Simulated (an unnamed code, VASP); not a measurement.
Sb in VASP and in the unnamed code

```
Sb
1.0
     3.31847    0.00000    0.00000
    -1.65923    2.87388    0.00000
     0.00000    0.00000    5.48990
Sb
2
Direct
  0.33333 0.66667 0.25000
  0.66667 0.33333 0.75000
```

Change from the starting cell: strain -0.015 along x and y, +0.030 along z, atoms carried along.

Alike in both runs: task single point; functional PBE; dispersion D3(BJ); k mesh 18 × 18 × 10; occupations gaussian, width 0.15 eV; no spin polarisation.

|  | VASP | unnamed code |
| --- | --- | --- |
| version | VASP 6.6.1 | unnamed code |
| potentials or method | VASP PAW PBE potentials, release 64 (Sb) | scalar-relativistic, plane waves, PAW |
| plane-wave cutoff (eV) | 520 | 420 |
| valence electrons in the cell | 10 | 30 |

```tsv
	VASP	unnamed code	unnamed code less VASP
gap on the k mesh at the Fermi level (eV)	none	none	-
pressure (GPa)	-0.3	-0.2	+0.14
```

A gap of «none» marks a metal or a gap that the smearing closes. VASP's potentials hold 10 valence electrons a cell and the unnamed code's 30, so a difference there can come from the potentials and not from the codes.

Spin-orbit coupling is off throughout.
